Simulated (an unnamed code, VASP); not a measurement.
**Fe: VASP beside the unnamed code**

```
CELL_PARAMETERS angstrom
2.41537 0.00000 0.00000
1.20126 2.35867 0.00000
0.00726 -0.00016 4.27309
ATOMIC_POSITIONS crystal
Fe 0.86300 0.77052 0.75000
Fe 0.13700 0.22948 0.25000
```

Alike in both runs: task single point; functional PBEsol; k mesh 8 × 8 × 4; occupations gaussian, width 0.1 eV; collinear spin.

```csv
,VASP,unnamed code
version,VASP 6.6.1,unnamed code
potentials or method,"VASP PAW PBE potentials, release 64 (Fe), cutoff 520 eV","scalar-relativistic, plane waves, PAW"
valence electrons in the cell,16,32
```

```tsv
	VASP	unnamed code	unnamed code less VASP
gap on the k mesh at the Fermi level (eV)	none	none	-
pressure (GPa)	-10.6	-10.9	-0.27
traceless stress, the component that is largest in VASP (GPa)	1.26	1.36	+0.109
rms of the force components (eV/Å)	0.040	0.040	0.0000
net moment per atom (μB)	2.56	2.55	-0.014
size of the moment on the site where the two differ most (μB)	2.55	2.56	+0.006
```

VASP's potentials were made for PBE, not for PBEsol. Site moments also hang on the region over which each program counts them. Atom by atom the forces differ by 0.001 eV/Å (rms over components). A gap of «none» marks a metal or a gap that the smearing closes. VASP's potentials hold 16 valence electrons a cell and the unnamed code's 32, so a difference there can come from the potentials and not from the codes.

The k mesh is coarse, so the values compare programs but aren't converged.
